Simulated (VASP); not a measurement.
Nb3Sn, 8 atoms in the cell. The structure is cubic, space group Pm-3n (No. 223). Conventional cell: a = 5.243 Å, b = 5.243 Å, c = 5.243 Å, α = 90.00°, β = 90.00°, γ = 90.00°. Within 3.9 Å of Sn (site symmetry m-3) lie 12 Nb at 2.93 Å. Nb (site symmetry -4m2) has 10 Nb at 2.62 to 3.21 Å and 4 Sn at 2.93 Å within 3.5 Å. 

```yaml
Program: VASP 6.6.1
Task: single point
Functional: PBE
Potentials_or_basis: VASP PAW PBE potentials, release 64 (Sn_d, Nb_sv)
Cutoff: 400 eV
k_mesh: 7 × 7 × 7
Occupations: fermi-dirac, width 0.1 eV
Spin: no spin polarisation
Dipole_correction: no
k_mesh_for_the_DOS: 11 × 11 × 11
Occupations_for_the_DOS: tetrahedron
Further_INCAR_settings: ALGO = Normal; EDIFF = 1e-06
```

Potentials or basis: VASP PAW PBE potentials, release 64 (Sn_d, Nb_sv).

Run with:

```bash
$ cat potpaw_PBE.64/Sn_d/POTCAR potpaw_PBE.64/Nb_sv/POTCAR > POTCAR
$ cp INCAR.step1 INCAR
$ cp KPOINTS.step1 KPOINTS
$ mpirun -np 1 vasp_std > vasp.out
$ cp INCAR.step2 INCAR
$ cp KPOINTS.step2 KPOINTS
$ mpirun -np 1 vasp_std > vasp.out
```

Hardware: 1 thread of Oxide Virtual Turin-like Processor, with other jobs on the host.

Problem. How long does it take, and how much memory?

Solution. Run time: 9.4 min on 1 thread of Oxide Virtual Turin-like Processor, with other jobs on the host, peak memory 0.34 GiB. Counts: k points 56.
